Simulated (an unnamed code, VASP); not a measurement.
# HfMoC2: VASP beside the unnamed code

File POSCAR:

```
HfMoC2
1.0
    3.1914230000      0.0000000000      0.0000000000
    0.0000000000      3.1914230000      0.0000000000
    0.0000000000      0.0000000000      4.4851640000
Hf Mo C
1 1 2
Direct
    0.0000000000      0.0000000000      0.0000000000
    0.5000000000      0.5000000000      0.5000000000
    0.0000000000      0.0000000000      0.5000000000
    0.5000000000      0.5000000000      0.0000000000
```

The input INCAR.step1:

```
PREC = Accurate ; ENCUT = 660
ISMEAR = -1 ; SIGMA = 0.15
LREAL = False ; LASPH = True
NELM = 120 ; NBANDS = 24
GGA = PE ; ALGO = Normal
EDIFF = 1E-5 ; LWAVE = True
LCHARG = False ; GGA_COMPAT = False
```

Contents of INCAR.step2:

```
PREC = Accurate ; ENCUT = 660
EDIFF = 1E-6 ; ISMEAR = -1
SIGMA = 0.15 ; LREAL = False
LASPH = True ; NELM = 120
ALGO = Normal ; ISIF = 2
LWAVE = False ; LCHARG = False
METAGGA = R2SCAN ; LMIXTAU = True
NBANDS = 24 ; ISTART = 1
GGA_COMPAT = False
```

KPOINTS

```
Automatic mesh
0
Gamma
  7 7 5
```

Input for the unnamed code:

```yaml
crystal:
  lattice:
    a: 3.191423
    b: 3.191423
    c: 4.485164
    alpha: 90.0
    beta: 90.0
    gamma: 90.0
  space_group: 123
  setting:
    hermann_mauguin: P4/mmm
  atoms:
    - { symbol: Hf, position: [0.0, 0.0, 0.0] }
    - { symbol: Mo, position: [0.5, 0.5, 0.5] }
    - { symbol: C, position: [0.0, 0.0, 0.5] }
    - { symbol: C, position: [0.5, 0.5, 0.0] }
basis:
  ecutwfc: 550.0
kpoints:
  mp_grid:
    grid: [7, 7, 5]
hamiltonian:
  xc: r2scan
scf:
  occupations:
    method: fermi_dirac
    width: 0.15
output:
  stress: true
```

Alike in both runs: task single point; functional r2SCAN; k mesh 7 × 7 × 5; occupations fermi-dirac, width 0.15 eV; no spin polarisation.

|  | VASP | unnamed code |
| --- | --- | --- |
| version | VASP 6.6.1 | unnamed code |
| potentials or method | VASP PAW PBE potentials, release 64 (Hf_pv, Mo_sv, C), cutoff 660 eV | plane waves, PAW |
| valence electrons in the cell | 32 | 48 |

```tsv
	VASP	unnamed code	unnamed code less VASP
pressure (GPa)	-2.9	-2.7	+0.24
traceless stress, the component that is largest in VASP (GPa)	-0.47	-0.52	-0.050
```

VASP's potentials were made for PBE, not for r2SCAN. VASP's potentials hold 32 valence electrons a cell and the unnamed code's 48, so a difference there can come from the potentials and not from the codes.

Spin-orbit coupling is off throughout.
